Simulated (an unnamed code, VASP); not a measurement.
One calculation of AlAs, two programs

The input INCAR:

```
SYSTEM = AlAs
PREC = Accurate
ENCUT = 450
EDIFF = 1E-7
ISMEAR = 0
SIGMA = 0.02
LREAL = .FALSE.
LASPH = .TRUE.
NELM = 120
ALGO = Normal
ISIF = 2
LWAVE = .FALSE.
LCHARG = .FALSE.
GGA = PS
IBRION = 2
NSW = 60
EDIFFG = -0.002
GGA_COMPAT = .FALSE.
NELMIN = 4
```

KPOINTS

```
regular mesh
0
G
  8 8 8
  0 0 0
```

The input POSCAR:

```
AlAs
1.0
    0.0148393254      2.8508326863      2.8236353096
    2.8508326863      0.0148393254      2.8236353096
    2.8656720117      2.8656720117      0.0000000000
Al As
1 1
Direct
    0.0008685366      0.0008685366     -0.0008685366
    0.2491314634      0.2491314634      0.2508685366
```

Input for the unnamed code:

```yaml
crystal:
  lattice:
    - [0.0148393254, 2.8508326863, 2.8236353096]
    - [2.8508326863, 0.0148393254, 2.8236353096]
    - [2.8656720117, 2.8656720117, 0.0]
  atoms:
    - { symbol: Al, position: [0.0008685366, 0.0008685366, -0.0008685366] }
    - { symbol: As, position: [0.2491314634, 0.2491314634, 0.2508685366] }
basis:
  ecutwfc: 420
kpoints:
  mp_grid: { grid: [8, 8, 8] }
hamiltonian:
  xc: pbesol
  pseudopotentials: { kind: paw }
scf:
  occupations: { method: gaussian, width: 0.02 }
output:
  forces: true
  stress: true
  eigenvalues: true
relax:
  adjacent_minimum: "off"
  f_tol: 0.002
  max_steps: 40
```

Change from the starting cell: strained cell.

Alike in both runs: task relaxation of the atoms; functional PBEsol; k mesh 8 × 8 × 8; occupations gaussian, width 0.02 eV; no spin polarisation.

|  | VASP | unnamed code |
| --- | --- | --- |
| version | VASP 6.6.1 | unnamed code |
| potentials or method | VASP PAW PBE potentials, release 64 (Al, As) | scalar-relativistic, plane waves, PAW |
| plane-wave cutoff (eV) | 450 | 420 |
| valence electrons in the cell | 8 | 18 |

|  | VASP | unnamed code | unnamed code less VASP |
| --- | --- | --- | --- |
| gap on the k mesh at the Fermi level, each at its own relaxed structure (eV) | 1.27 | 1.28 | +0.011 |

VASP's potentials were made for PBE, not for PBEsol. VASP's potentials hold 8 valence electrons a cell and the unnamed code's 18, so a difference there can come from the potentials and not from the codes. The unnamed code's warnings: stress scf threshold loose.

Cost of the runs:

|  | unnamed code | VASP |
| --- | --- | --- |
| wall time | 4.7 s | not given |
| run on | 2 threads | 1 core |
| processor | Intel Xeon at 2.3 GHz | virtual AMD Turin |
| launch command | `dft run input.yaml --threads 2 --pin off --max-ram 6144MiB --backend cpu --events-out ev --progress --plain --runs-dir out` | `mpirun -np 1 vasp_std > vasp.out` |

Each run was timed once on a shared host, so it is rough. The unnamed code's time covers its whole relaxation, of 2 steps. The unnamed code was a development build. These times show the scale of the cost.
